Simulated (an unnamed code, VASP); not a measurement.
# One calculation of YSnSbC2, two programs

```
Y Sn Sb C
1.0
     4.34858    0.00000    0.00000
     0.00000    4.34858    0.00000
     0.00000    0.00000    5.86435
Y Sn Sb C
1 1 1 2
Direct
  0.50000 0.50000 0.50000
  0.00000 0.00000 0.00000
  0.00000 0.00000 0.50000
  0.50000 0.00000 0.00000
  0.00000 0.50000 0.00000
```

Alike in both runs: task relaxation of cell and atoms; functional PBE; k mesh 10 × 10 × 6; occupations gaussian, width 0.1 eV; no spin polarisation.

|  | VASP | unnamed code |
| --- | --- | --- |
| version | VASP 6.6.1 | unnamed code |
| potentials or method | VASP PAW PBE potentials, release 64 (Y_sv, Sn_d, Sb, C) | scalar-relativistic, plane waves, PAW |
| plane-wave cutoff (eV) | 600 | 420 |
| valence electrons in the cell | 38 | 48 |

```tsv
	VASP	unnamed code	unnamed code less VASP
gap on the k mesh at the Fermi level, each at its own relaxed structure (eV)	none	none	-
relaxed volume (Å³/atom)	22.24	22.25	+0.009
relaxed length of the cell vector where the two differ most in proportion (Å)	5.869	5.874	+0.0053
```

A gap of «none» marks a metal or a gap that the smearing closes. VASP's potentials hold 38 valence electrons a cell and the unnamed code's 48, so a difference there can come from the potentials and not from the codes.

Neither program's run includes spin-orbit coupling.

Run times:

- unnamed code: 62 s of wall time on 1 thread of an Arm Neoverse V2, started by `dft run input.yaml --threads 1 --pin off --max-ram 2048MiB --backend cpu --events-out ev --progress --plain --runs-dir out`.

Each run was timed once on a shared host, so it is rough. The unnamed code's time covers its whole relaxation, of 4 steps. The unnamed code was a development build.
